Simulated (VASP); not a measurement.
# TePb (Pm-3m) in VASP: a series of runs

Aim: see how the results for TePb move with the level of theory and the settings. Levels: B3LYP, r2SCAN0. Tasks: single point.

Program: VASP 6.6.1. These are calculated values, not measurements. Logs are shortened: lines on timing, memory, paths and dates and some standing lists are left out, and cuts for length are marked.

## Step 1: The cell of the first run

The structure is cubic, space group Pm-3m (No. 221). The conventional cell has a = 4.081 Å, b = 4.081 Å, c = 4.081 Å, α = 90.00°, β = 90.00°, γ = 90.00°. Within 4.6 Å of Pb (site symmetry m-3m) lie 8 Te at 3.53 Å and 6 Pb at 4.08 Å. Te (site symmetry m-3m) has 8 Pb at 3.53 Å and 6 Te at 4.08 Å within 4.6 Å.

## Step 2: Single point, B3LYP

Contents of POSCAR:

```
TePb
1.0
    4.0807831442      0.0000000000      0.0000000000
    0.0000000000      4.0807831442      0.0000000000
    0.0000000000      0.0000000000      4.0807831442
Pb Te
1 1
Direct
    0.0000000000      0.0000000000      0.0000000000
    0.5000000000      0.5000000000      0.5000000000
```

Contents of INCAR.step1:

```
PREC = Accurate
ENCUT = 520
EDIFF = 1E-5
ISMEAR = -1
SIGMA = 0.05
LREAL = False
LASPH = True
NELM = 80
ALGO = Normal
ISIF = 2
LWAVE = True
LCHARG = False
GGA = PE
NBANDS = 17
```

Contents of INCAR.step2:

```
PREC = Accurate
ENCUT = 520
EDIFF = 1E-6
ISMEAR = -1
SIGMA = 0.05
LREAL = False
LASPH = True
NELM = 80
ALGO = Normal
ISIF = 2
LWAVE = False
LCHARG = False
GGA = B3
LHFCALC = True
AEXX = 0.2
AGGAX = 0.72
AGGAC = 0.81
ALDAC = 0.19
PRECFOCK = Normal
ISTART = 1
NBANDS = 17
```

Contents of KPOINTS:

```
regular mesh
0
Gamma
  4 4 4
```

Potentials or basis: VASP PAW PBE potentials, release 64 (Pb_d, Te).

On the command line:

```bash
$ cat potpaw_PBE.64/Pb_d/POTCAR potpaw_PBE.64/Te/POTCAR > POTCAR
$ cp INCAR.step1 INCAR
$ mpirun -np 1 vasp_std > vasp.out
$ cp INCAR.step2 INCAR
$ mpirun -np 1 vasp_std > vasp.out
```

OUTCAR:

```text
PREC = Accurate
   ENCUT = 520
   EDIFF = 1E-6
   ISMEAR = -1
   LREAL = False
   LASPH = True
   NELM = 80
   ISIF = 2
   GGA = B3
   LHFCALC = True
   AEXX = 0.2
   PRECFOCK = Normal
   ISTART = 1

 ion  position               nearest neighbor table
   1  0.000  0.000  0.000-   2 3.53   2 3.53   2 3.53   2 3.53   2 3.53   2 3.53   2 3.53   2 3.53

   2  0.500  0.500  0.500-   1 3.53   1 3.53   1 3.53   1 3.53   1 3.53   1 3.53   1 3.53   1 3.53

  LATTYP: Found a simple cubic cell.
 ALAT       =     4.0807831442

  Lattice vectors:

 A1 = (   4.0807831442,   0.0000000000,   0.0000000000)
 A2 = (   0.0000000000,   4.0807831442,   0.0000000000)
 A3 = (   0.0000000000,   0.0000000000,   4.0807831442)

Analysis of symmetry for initial positions (statically):
=====================================================================
 Subroutine PRICEL returns:
 Original cell was already a primitive cell.

 Routine SETGRP: Setting up the symmetry group for a
 simple cubic supercell.

 Subroutine GETGRP returns: Found 48 space group operations
 (whereof 48 operations were pure point group operations)
 out of a pool of 48 trial point group operations.

The static configuration has the point symmetry O_h .

Analysis of symmetry for dynamics (positions and initial velocities):
=====================================================================
 Subroutine PRICEL returns:
 Original cell was already a primitive cell.

 Routine SETGRP: Setting up the symmetry group for a
 simple cubic supercell.

 Subroutine GETGRP returns: Found 48 space group operations
 (whereof 48 operations were pure point group operations)
 out of a pool of 48 trial point group operations.

The dynamic configuration has the point symmetry O_h .

 Subroutine INISYM returns: Found 48 space group operations
 (whereof 48 operations are pure point group operations),
 and found     1 'primitive' translations

----------------------------------------------------------------------------------------

                                     Primitive cell
[... 74 lines left out ...]
   ENCUT  =  520.0 eV  38.22 Ry    6.18 a.u.   7.59  7.59  7.59*2*pi/ulx,y,z
   NELM   =     80;   NELMIN=  2; NELMDL=  0     # of ELM steps
   EDIFF  = 0.1E-05   stopping-criterion for ELM
   LREAL  =      F    real-space projection
   EDIFFG = 0.1E-04   stopping-criterion for IOM
   NSW    =      0    number of steps for IOM
   IBRION =     -1    ionic relax: 0-MD 1-quasi-New 2-CG
   NFREE  =      0    steps in history (QN), initial steepest desc. (CG)
   ISIF   =      2    stress and relaxation
   ISYM   =      3    0-nonsym 1-usesym 2-fastsym
   POTIM  = 0.5000    time-step for ionic-motion
   TEBEG  =    0.0;   TEEND  =   0.0 temperature during run
   PSTRESS=    0.0 pullay stress
   NELECT =      20.0000    total number of electrons
   NUPDOWN=      -1.0000    fix difference up-down
   EMIN   =  10.00;   EMAX   =-10.00  energy-range for DOS
   EFERMI =   0.00;   METHOD = LEGACY
   ISMEAR =    -1;   SIGMA  =   0.05  broadening in eV -4-tet -1-fermi 0-gaus
   EFERMI_NEDOS =   21; number of points for ismear=-14 and -15
   IALGO  =     38    algorithm
   IMIX   =      1    mixing-type and parameters
     AMIX     =   0.40;   BMIX     =  1.00
     AMIX_MAG =   1.60;   BMIX_MAG =  1.00
  volume/ion in A,a.u.               =      33.98       229.30
  Fermi-wavevector in a.u.,A,eV,Ry     =   1.088950  2.057817 16.133956  1.185812
  Thomas-Fermi vector in A             =   2.225143
   LORBIT       =      0    0 simple, 1 ext, 2 COOP (PROOUT), +10 PAW based schemes
   GGA     = B3    functional components
   LHFCALC =     T    Hartree Fock is set to
   PRECFOCK=normal    Normal, Fast or Accurate (Low or Medium for compatibility)
   ENCUT4O =  -1.0   cutoff for four orbital integrals eV
   NKREDX  =     1    reduce k-point grid by
   NKREDY  =     1    reduce k-point grid by
   NKREDZ  =     1    reduce k-point grid by
   AEXX    =    0.2000 exact exchange contribution
   HFSCREEN=    0.0000 screening length (either q_TF or 0.3 A-1)
   HFSCREENC=   0.0000 screening length for correlation (either q_TF or 0.3 A-1)
   ENCUTFOCK=  -1.0 apply spherical cutoff to Coloumb kernel
   IVDW    =     0    specifies the selected vdW correction
   LEPSILON=     F    determine dielectric tensor
   LRPA    =     F    only Hartree local field effects (RPA)
 non-spin polarized calculation
  energy-cutoff  :      520.00
  volume of cell :       67.96
 maximum number of plane-waves:      1856
  NGX = 24; NGY = 24; NGZ = 24

 number of electron      19.9999998 magnetization

 Free energy of the ion-electron system (eV)
  ---------------------------------------------------
  ext. energy  EPLUGINS =         0.00000000
  ---------------------------------------------------
  free energy    TOTEN  =        -7.71588153 eV

  energy without entropy =       -7.71564875  energy(sigma->0) =       -7.71576514

 E-fermi :   5.9148     XC(G=0):  -7.4495

 val. band max:        5.5599448977   @ k =   0.5000   0.2500   0.0000
 cond. band min:       6.2004670654   @ k =   0.5000   0.5000   0.0000
 fundamental gap:      0.6405221677
 Fermi energy:         5.9148065274

 k-point     1 :       0.0000    0.0000    0.0000
  band No.  band energies     occupation
      1     -13.3886      2.00000
      2     -13.3886      2.00000
      3     -13.3230      2.00000
      4     -13.3230      2.00000
      5     -13.3230      2.00000
      6      -7.2901      2.00000
[... 177 lines left out ...]
      4     -13.2979      2.00000
      5     -13.2979      2.00000
      6      -4.8764      2.00000
[... 9 lines left out ...]
     16      20.1889      0.00000
     17      21.2778      0.00000

------------------------ aborting loop because EDIFF is reached ----------------------------------------

  FORCE on cell =-STRESS in cart. coord.  units (eV):
  Direction    XX          YY          ZZ          XY          YZ          ZX
  --------------------------------------------------------------------------------------
  -------------------------------------------------------------------------------------
  Total        0.0681079      0.0681079      0.0681079      0.0000000     -0.0000000     -0.0000000
  in kB        1.6057483      1.6057483      1.6057483      0.0000000     -0.0000000     -0.0000000
  external PRESSURE =       1.6057483 kB  Pullay stress =       0.0000000 kB

 VOLUME and BASIS-vectors are now :
 -----------------------------------------------------------------------------
  energy-cutoff  :      520.00
  volume of cell :       67.96
      direct lattice vectors                 reciprocal lattice vectors
     4.080783144  0.000000000  0.000000000     0.245051002  0.000000000  0.000000000
     0.000000000  4.080783144  0.000000000     0.000000000  0.245051002  0.000000000
     0.000000000  0.000000000  4.080783144     0.000000000  0.000000000  0.245051002

 POSITION                                       TOTAL-FORCE (eV/Angst)
 -----------------------------------------------------------------------------------
      0.00000      0.00000      0.00000         0.000000      0.000000      0.000000
      2.04039      2.04039      2.04039         0.000000      0.000000      0.000000
 -----------------------------------------------------------------------------------
    total drift:                               -0.000001     -0.000001     -0.000001

  FREE ENERGIE OF THE ION-ELECTRON SYSTEM (eV)
  ---------------------------------------------------
  free  energy   TOTEN  =        -7.7158815291 eV

  energy  without entropy=       -7.7156487522  energy(sigma->0) =       -7.71576514
```

OUTCAR.step1:

```text
PREC = Accurate
   ENCUT = 520
   EDIFF = 1E-5
   ISMEAR = -1
   LREAL = False
[... 405 lines left out ...]
      0.00000      0.00000      0.00000         0.000000      0.000000      0.000000
      2.04039      2.04039      2.04039         0.000000      0.000000      0.000000
 -----------------------------------------------------------------------------------
    total drift:                               -0.000000     -0.000000     -0.000000

  FREE ENERGIE OF THE ION-ELECTRON SYSTEM (eV)
  ---------------------------------------------------
  free  energy   TOTEN  =        -6.9371792194 eV

  energy  without entropy=       -6.9172230862  energy(sigma->0) =       -6.92720115
```

Run time: 15 min. Hardware: 1 thread of AMD EPYC 7R43 (Zen 3), shared host; peak memory 0.15 GiB.

Results:

```yaml
Free_energy: -7.7159 eV
Pressure: 0.2 GPa
Band_gap_on_the_k_mesh: zero (bands 10 and 11 overlap by 1.32 eV)
```

Caveat: the k points lie up to 0.38 Å⁻¹ apart, too coarse for converged energies and pressures of a metal; the PAW data sets were made with another functional, which shifts forces and pressure a little; spin-orbit coupling is left out, which moves the levels of the heavy elements.

## Step 3: Single point, r2SCAN0, non-collinear spin, zero start, spin-orbit coupling

This run uses another cell than the first one, of 32.05 Å³/atom.

Contents of POSCAR:

```
TePb
1.0
    4.0022870000      0.0000000000      0.0000000000
    0.0000000000      4.0022870000      0.0000000000
    0.0000000000      0.0000000000      4.0022870000
Pb Te
1 1
Direct
    0.0000000000      0.0000000000      0.0000000000
    0.5000000000      0.5000000000      0.5000000000
```

Contents of INCAR.step1:

```
SYSTEM = TePb
  ALGO = Normal
  EDIFF = 1E-5
  ENCUT = 520
  GGA = PE
  GGA_COMPAT = .FALSE.
  ISIF = 2
  ISMEAR = -1
  KPAR = 2
  LASPH = .TRUE.
  LORBIT = 11
  LORBMOM = .TRUE.
  LREAL = .FALSE.
  LSORBIT = .TRUE.
  LWAVE = .TRUE.
  MAGMOM = 0 0 0 0 0 0
  NBANDS = 32
  NELM = 150
  PREC = Accurate
  SIGMA = 0.05
```

Contents of INCAR.step2:

```
SYSTEM = TePb
  AEXX = 0.25
  ALGO = Normal
  EDIFF = 1E-6
  ENCUT = 520
  GGA_COMPAT = .FALSE.
  ISIF = 2
  ISMEAR = -1
  ISTART = 1
  KPAR = 2
  LASPH = .TRUE.
  LCHARG = .TRUE.
  LHFCALC = .TRUE.
  LMIXTAU = .TRUE.
  LORBIT = 11
  LORBMOM = .TRUE.
  LREAL = .FALSE.
  LSORBIT = .TRUE.
  LVHAR = .TRUE.
  LWAVE = .FALSE.
  MAGMOM = 0 0 0 0 0 0
  METAGGA = R2SCAN
  NBANDS = 32
  NELM = 150
  PREC = Accurate
  PRECFOCK = Normal
  SIGMA = 0.05
```

Contents of KPOINTS:

```
k-points
0
G
  4 4 4
  0 0 0
```

Potentials or basis: VASP PAW PBE potentials, release 64 (Pb_d, Te).

On the command line:

```bash
$ cat potpaw_PBE.64/Pb_d/POTCAR potpaw_PBE.64/Te/POTCAR > POTCAR
$ cp INCAR.step1 INCAR
$ mpirun -np 2 vasp_ncl > vasp.out
$ cp INCAR.step2 INCAR
$ mpirun -np 2 vasp_ncl > vasp.out
```

OUTCAR:

```text
SYSTEM = TePb
   AEXX = 0.25
   EDIFF = 1E-6
   ENCUT = 520
   ISIF = 2
   ISMEAR = -1
   ISTART = 1
   LASPH = .TRUE.
   LHFCALC = .TRUE.
   LORBIT = 11
   LREAL = .FALSE.
   LSORBIT = .TRUE.
   METAGGA = R2SCAN
   NELM = 150
   PREC = Accurate
   PRECFOCK = Normal

 ion  position               nearest neighbor table
   1  0.000  0.000  0.000-   2 3.47   2 3.47   2 3.47   2 3.47   2 3.47   2 3.47   2 3.47   2 3.47

   2  0.500  0.500  0.500-   1 3.47   1 3.47   1 3.47   1 3.47   1 3.47   1 3.47   1 3.47   1 3.47

  LATTYP: Found a simple cubic cell.
 ALAT       =     4.0022870000

  Lattice vectors:

 A1 = (   4.0022870000,   0.0000000000,   0.0000000000)
 A2 = (   0.0000000000,   4.0022870000,   0.0000000000)
 A3 = (   0.0000000000,   0.0000000000,   4.0022870000)

Analysis of symmetry for initial positions (statically):
=====================================================================
 Subroutine PRICEL returns:
 Original cell was already a primitive cell.

 Routine SETGRP: Setting up the symmetry group for a
 simple cubic supercell.

 Subroutine GETGRP returns: Found 48 space group operations
 (whereof 48 operations were pure point group operations)
 out of a pool of 48 trial point group operations.

The static configuration has the point symmetry O_h .

Analysis of symmetry for dynamics (positions and initial velocities):
=====================================================================
 Subroutine PRICEL returns:
 Original cell was already a primitive cell.

 Routine SETGRP: Setting up the symmetry group for a
 simple cubic supercell.

 Subroutine GETGRP returns: Found 48 space group operations
 (whereof 48 operations were pure point group operations)
 out of a pool of 48 trial point group operations.

The dynamic configuration has the point symmetry O_h .

Analysis of structural, dynamic, and magnetic symmetry:
=====================================================================
 Subroutine PRICEL returns:
 Original cell was already a primitive cell.

 Routine SETGRP: Setting up the symmetry group for a
 simple cubic supercell.
[... 553 lines left out ...]
  1        -0.000  -0.000  -0.000
  2         0.000   0.000   0.000
 ----------------------------------------
            0.000  -0.000  -0.000

 orbital moment (z)

 # of ion     p       d       tot
 ----------------------------------------
  1        -0.000  -0.000  -0.000
  2        -0.000  -0.000  -0.000
 ----------------------------------------
           -0.000  -0.000  -0.000

 Spin-Orbit-Coupling matrix elements

 Ion:    1  E_soc:     -0.7562710
 l=   1
     0.0000000    -0.0626932    -0.0626932
    -0.0626932     0.0000000    -0.0626932
    -0.0626932    -0.0626932     0.0000000
 l=   2
     0.0000000    -0.0125922     0.0000000    -0.0125922    -0.0507597
    -0.0125922     0.0000000    -0.0380698    -0.0125923    -0.0126899
     0.0000000    -0.0380698     0.0000000    -0.0380698     0.0000000
    -0.0125922    -0.0125923    -0.0380698     0.0000000    -0.0126900
    -0.0507597    -0.0126899     0.0000000    -0.0126900     0.0000000
 l=   3
     0.0000000     0.0000000     0.0000000     0.0000000     0.0000000     0.0000000     0.0000000
     0.0000000     0.0000000     0.0000000     0.0000000     0.0000000     0.0000000     0.0000000
     0.0000000     0.0000000     0.0000000     0.0000000     0.0000000     0.0000000     0.0000000
     0.0000000     0.0000000     0.0000000     0.0000000     0.0000000     0.0000000     0.0000000
     0.0000000     0.0000000     0.0000000     0.0000000     0.0000000     0.0000000     0.0000000
     0.0000000     0.0000000     0.0000000     0.0000000     0.0000000     0.0000000     0.0000000
     0.0000000     0.0000000     0.0000000     0.0000000     0.0000000     0.0000000     0.0000000

 Ion:    2  E_soc:     -0.2054492
 l=   1
     0.0000000    -0.0341887    -0.0341887
    -0.0341887     0.0000000    -0.0341887
    -0.0341887    -0.0341887     0.0000000
 l=   2
     0.0000000    -0.0000200     0.0000000    -0.0000200    -0.0000329
    -0.0000200     0.0000000    -0.0000246    -0.0000200    -0.0000082
     0.0000000    -0.0000246     0.0000000    -0.0000246     0.0000000
    -0.0000200    -0.0000200    -0.0000246     0.0000000    -0.0000082
    -0.0000329    -0.0000082     0.0000000    -0.0000082     0.0000000
 l=   3
     0.0000000     0.0000000     0.0000000     0.0000000     0.0000000     0.0000000     0.0000000
     0.0000000     0.0000000     0.0000000     0.0000000     0.0000000     0.0000000     0.0000000
     0.0000000     0.0000000     0.0000000     0.0000000     0.0000000     0.0000000     0.0000000
     0.0000000     0.0000000     0.0000000     0.0000000     0.0000000     0.0000000     0.0000000
     0.0000000     0.0000000     0.0000000     0.0000000     0.0000000     0.0000000     0.0000000
     0.0000000     0.0000000     0.0000000     0.0000000     0.0000000     0.0000000     0.0000000
     0.0000000     0.0000000     0.0000000     0.0000000     0.0000000     0.0000000     0.0000000

 total charge

# of ion       s       p       d       tot
------------------------------------------
    1        1.490   0.483   9.829  11.801
    2        1.351   2.156   0.015   3.521
--------------------------------------------------
tot          2.841   2.638   9.843  15.322

 magnetization (x)

# of ion       s       p       d       tot
------------------------------------------
    1        0.000  -0.000  -0.000   0.000
    2        0.000   0.000   0.000   0.000
--------------------------------------------------
tot          0.000   0.000   0.000   0.000

 magnetization (y)

# of ion       s       p       d       tot
------------------------------------------
    1        0.000  -0.000   0.000   0.000
    2       -0.000  -0.000   0.000  -0.000
--------------------------------------------------
tot         -0.000  -0.000   0.000  -0.000

 magnetization (z)

# of ion       s       p       d       tot
------------------------------------------
    1        0.000   0.000  -0.000  -0.000
    2       -0.000  -0.000   0.000  -0.000
--------------------------------------------------
tot         -0.000  -0.000  -0.000  -0.000
```

OSZICAR.step1:

```text
N       E                     dE             d eps       ncg     rms          rms(c)
DAV:   1     0.195532058674E+03    0.19553E+03   -0.87496E+03   640   0.124E+03
DAV:   2     0.101004649533E+02   -0.18543E+03   -0.17723E+03   688   0.353E+02
DAV:   3    -0.691834581322E+01   -0.17019E+02   -0.16589E+02   784   0.124E+02
DAV:   4    -0.764166149967E+01   -0.72332E+00   -0.72227E+00   824   0.270E+01
DAV:   5    -0.767506348446E+01   -0.33402E-01   -0.33399E-01   952   0.567E+00    0.388E+00
DAV:   6    -0.750068716953E+01    0.17438E+00   -0.43119E-01   864   0.455E+00    0.306E+00
DAV:   7    -0.750495713351E+01   -0.42700E-02   -0.39321E-02   776   0.120E+00    0.172E+00
DAV:   8    -0.750545946714E+01   -0.50233E-03   -0.19679E-03   816   0.578E-01    0.890E-01
DAV:   9    -0.750563980584E+01   -0.18034E-03   -0.49806E-04   760   0.222E-01    0.825E-02
DAV:  10    -0.750566360828E+01   -0.23802E-04   -0.10839E-04   816   0.844E-02    0.486E-02
DAV:  11    -0.750568609988E+01   -0.22492E-04   -0.36143E-05   648   0.408E-02    0.218E-02
DAV:  12    -0.750567688363E+01    0.92163E-05   -0.26690E-05   640   0.334E-02
   1 F= -.75056769E+01 E0= -.74929342E+01  d E =-.254853E-01  mag=    -0.0000    -0.0000     0.0000
```

Run time: 40 min. Hardware: 2 MPI ranks of Intel Xeon Platinum 8259CL at 2.50GHz (Skylake/Cascade Lake), shared host; peak memory 0.37 GiB.

Results:

```yaml
Free_energy: -66.6194 eV
Pressure: -0.7 GPa
Net_moment: 0.00 μB per cell
Valence_electrons_inside_the_program's_atomic_spheres: Pb 11.80; Te 3.52
```

Moments on the atoms (μB; x, y, z):
```
Pb  0.00 0.00 0.00
Te  0.00 0.00 0.00
```

Caveat: the k points lie up to 0.39 Å⁻¹ apart; the PAW data sets were made with another functional, which shifts forces and pressure a little.

The gap in the log of VASP goes by the Fermi energy; the results here count the filled bands.